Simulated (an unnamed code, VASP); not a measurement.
# C in VASP and in the unnamed code

Contents of INCAR:

```
SYSTEM = C
PREC = Accurate
ENCUT = 520
EDIFF = 1E-7
ISMEAR = 0
SIGMA = 0.05
LREAL = .False.
LASPH = .True.
NELM = 60
ALGO = Normal
ISIF = 2
LWAVE = .False.
LCHARG = .False.
NBANDS = 26
```

File KPOINTS:

```
Automatic mesh
0
Gamma
  12 12 4
  0 0 0
```

POSCAR

```
C
1.0
    2.4314921993      0.0000000000      0.0000000000
   -1.2157460996      2.1057340137      0.0000000000
    0.0000000000      0.0000000000      8.5978723127
C
8
Direct
    0.0000000000      0.0000000000      0.0973191510
    0.0000000000      0.0000000000      0.5973191510
    0.0000000000      0.0000000000      0.4026808490
    0.0000000000      0.0000000000      0.9026808490
    0.3333333333      0.6666666667      0.1521368824
    0.6666666667      0.3333333333      0.6521368824
    0.3333333333      0.6666666667      0.3478631176
    0.6666666667      0.3333333333      0.8478631176
```

Input for the unnamed code:

```yaml
crystal:
  lattice:
    - [2.4314921993, 0.0, 0.0]
    - [-1.2157460996, 2.1057340137, 0.0]
    - [0.0, 0.0, 8.5978723127]
  atoms:
    - { symbol: C, position: [0.0, 0.0, 0.097319151] }
    - { symbol: C, position: [0.0, 0.0, 0.597319151] }
    - { symbol: C, position: [0.0, 0.0, 0.402680849] }
    - { symbol: C, position: [0.0, 0.0, 0.902680849] }
    - { symbol: C, position: [0.3333333333, 0.6666666667, 0.1521368824] }
    - { symbol: C, position: [0.6666666667, 0.3333333333, 0.6521368824] }
    - { symbol: C, position: [0.3333333333, 0.6666666667, 0.3478631176] }
    - { symbol: C, position: [0.6666666667, 0.3333333333, 0.8478631176] }
basis:
  ecutwfc: 520.0
kpoints:
  mp_grid: { grid: [12, 12, 4] }
hamiltonian:
  xc: lda
  pseudopotentials: { kind: paw, paw: { folder: soft_1 } }
scf:
  occupations: { method: gaussian, width: 0.05 }
output:
  forces: true
  stress: true
  eigenvalues: true
```

Change from the starting cell: mode 21 frozen in at +0.036 Å, strain +e along z and -e/2 along x and y +0.0467.

Alike in both runs: task single point; functional LDA; k mesh 12 × 12 × 4; occupations gaussian, width 0.05 eV; no spin polarisation.

```csv
,VASP,unnamed code
version,VASP 6.6.1,unnamed code
potentials or method,"VASP PAW LDA potentials, release 64 (C), cutoff 520 eV","scalar-relativistic, plane waves, PAW"
valence electrons in the cell,32,32
```

```tsv
	VASP	unnamed code	unnamed code less VASP
gap on the k mesh at the Fermi level (eV)	1.88	1.88	-0.004
least direct gap on the mesh (eV)	1.88	1.88	-0.004
pressure (GPa)	10.9	9.2	-1.74
traceless stress, the component that is largest in VASP (GPa)	-51.63	-51.08	+0.551
rms of the force components (eV/Å)	1.046	1.027	-0.0193
```

LDA's correlation is that of Perdew and Zunger in VASP and of Perdew and Wang (1992) in the unnamed code. Atom by atom the forces differ by 0.019 eV/Å (rms over components).

Run times:

|  | VASP | unnamed code |
| --- | --- | --- |
| wall time | not given | 4.1 s |
| run on | 1 core | 2 threads |
| processor | AMD EPYC 9R45 (Zen 5) | Arm Neoverse N1 |
| launch command | `mpirun -np 1 vasp_std > vasp.out` | `dft run input.yaml --threads 2 --pin off --max-ram 4096MiB --backend cpu --events-out ev --progress --plain --runs-dir out` |

Each time is that of a single run on a host shared with other jobs, which can slow it. A time includes anything else that the run computed. The unnamed code was a development build. These times show the scale of the cost.
